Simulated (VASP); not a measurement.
Ba, 2 atoms in the cell. The structure is tetragonal, space group I4_1/amd (No. 141). The conventional cell has a = 7.834 Å, b = 7.834 Å, c = 4.277 Å, α = 90.00°, β = 90.00°, γ = 90.00°. Within 5.3 Å of Ba (site symmetry -4m2) lie 10 Ba at 4.06 to 5.06 Å. 

- Program: VASP 6.6.1
- Task: relaxation of cell and atoms
- Functional: PBEsol
- Potentials or basis: VASP PAW PBE potentials, release 64 (Ba_sv)
- Cutoff: 600 eV
- k mesh: 8 × 8 × 6
- Occupations: fermi-dirac, width 0.1 eV
- Spin: no spin polarisation
- Dipole correction: no
- Further INCAR settings: ALGO = Normal; EDIFF = 1e-07; ISYM = 0; IBRION = 2; EDIFFG = -0.01; NSW = 80; ISIF = 3

Potentials or basis: VASP PAW PBE potentials, release 64 (Ba_sv).

Run with:

```console
$ cat potpaw_PBE.64/Ba_sv/POTCAR > POTCAR
$ mpirun -np 1 vasp_std > vasp.out
```

Hardware: 1 thread of Oxide Virtual Turin-like Processor, on a shared host.

Question: Estimate the wall time of this run.

Answer: Run time: 70 min on 1 thread of Oxide Virtual Turin-like Processor, with other jobs on the host, peak memory 0.59 GiB. Counts: scf iterations 64, k points 196, ion steps 7.
